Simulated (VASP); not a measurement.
Runs of VASP 6.6.1 on ZrN. Symmetry: Fm-3m, No. 225, cubic system. The conventional cell has a = 4.643 Å, b = 4.643 Å, c = 4.643 Å, α = 90.00°, β = 90.00°, γ = 90.00°. Within 3.1 Å of Zr (site symmetry m-3m) lie 6 N at 2.32 Å. Within 3.1 Å of N (site symmetry m-3m) lie 6 Zr at 2.32 Å. 

```csv
fixed moment (μB),pressure (GPa),moment (μB)
0.625,(a),0.62
0.125,-17.9,0.12
0.75,-14.7,0.75
0.375,-17.2,0.38
```

Alike in all rows: task single point; level LDA; potentials or basis VASP PAW LDA potentials, release 64 (Zr_sv, N); spin collinear; cell as given; k mesh 18 × 18 × 18; cutoff (eV) 600; smearing gaussian 0.15 eV.

**Question.** Estimate the missing entries.

**Answer.** (a) -15.7.

Caveats: the cell stands under tension; the total moment is fixed, so each spin has its own Fermi level and the state may be an excited one.

Run times: 4 timed runs behind this (LDA single point; inputs of 2 atoms) needed 3.9 to 5.8 min of wall time each, on one MPI rank of virtual AMD Turin. Launch command: `mpirun -np 1 vasp_std > vasp.out`. The hosts were shared with other jobs.
